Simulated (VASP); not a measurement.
Co:

```
CELL_PARAMETERS angstrom
2.42715 0.00000 0.00000
-1.21357 2.10197 0.00000
0.00000 0.00000 3.91265
ATOMIC_POSITIONS crystal
Co 0.33333 0.66667 0.25000
Co 0.66667 0.33333 0.75000
```

Base run:

```yaml
Program: VASP 6.6.1
Functional: r2SCAN
Potentials_or_basis: VASP PAW PBE potentials, release 64 (Co)
Cutoff: 520 eV
k_mesh: 15 × 15 × 8
Occupations: gaussian, width 1 eV
Spin: no spin polarisation
```

Its results: band gap on the k mesh zero (bands 9 and 10 overlap by 1.70 eV); pressure 7.9 GPa.

Problem. The run is repeated on the same cell with these changes: occupations from gaussian, width 1 eV to gaussian, width 0.03 eV. What comes out?

Solution. Band gap on the k mesh zero (bands 9 and 10 overlap by 1.69 eV); pressure -0.8 GPa.

Caveats: the PAW data sets were made with another functional, which shifts forces and pressure a little; the run has no spin polarisation; the cell stands under pressure (at least some runs); so wide a smearing shifts energies and pressures (at least some runs).

Time and hardware: two timed runs behind this (r2SCAN single point; inputs of 2 atoms) took 2.4 min of wall time each, on one MPI rank of Intel Xeon Platinum 8259CL (Skylake/Cascade Lake). Launch command: `mpirun -np 1 vasp_std > vasp.out`. The hosts were shared with other jobs, which can slow a run.
